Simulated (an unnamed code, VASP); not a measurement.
## MnH2O2 in VASP and in the unnamed code

```
Mn O H
1.0
     3.31374    0.00000    0.00000
    -1.65687    2.86978    0.00000
     0.00000    0.00000    4.56787
Mn O H
1 2 2
Direct
  0.00000 0.00000 0.00000
  0.66667 0.33333 0.77400
  0.33333 0.66667 0.22600
  0.66667 0.33333 0.55400
  0.33333 0.66667 0.44600
```

Change from the starting cell: volume scaled by 1.06.

Alike in both runs: task single point; functional PBEsol; k mesh 9 × 9 × 6; occupations fermi-dirac, width 0.05 eV; collinear spin.

|  | VASP | unnamed code |
| --- | --- | --- |
| version | VASP 6.6.1 | unnamed code |
| potentials or method | VASP PAW PBE potentials, release 64 (Mn_pv, O, H), cutoff 520 eV | all-electron LAPW, scalar-relativistic |

```tsv
	VASP	unnamed code	unnamed code less VASP
pressure (GPa)	-1.8	-2.0	-0.21
traceless stress, the component that is largest in VASP (GPa)	-4.15	-4.75	-0.600
rms of the force components (eV/Å)	0.544	0.593	+0.0493
net moment per atom (μB)	1.00	1.00	0.000
size of the moment on the site where the two differ most (μB)	4.49	3.69	-0.794
```

VASP's potentials were made for PBE, not for PBEsol. Site moments also hang on the region over which each program counts them. Atom by atom the forces differ by 0.052 eV/Å (rms over components). The unnamed code ran all-electron here, and VASP with PAW potentials.

Time and hardware:

|  | VASP | unnamed code |
| --- | --- | --- |
| wall time | not given | 80 s |
| run on | 1 core | 4 threads |
| processor | Intel Xeon 8259CL | Intel Xeon at 2.5 GHz (Skylake/Cascade Lake) |
| launch command | `mpirun -np 1 vasp_std > vasp.out` | `dft run input.yaml --threads 4 --pin off --max-ram 14336MiB --backend cpu --events-out ev --progress --plain --runs-dir out` |

Each run was timed once on a host shared with other jobs, which can slow it. A time includes anything else that the run computed. The unnamed code was a development build. These times show the scale of the cost.
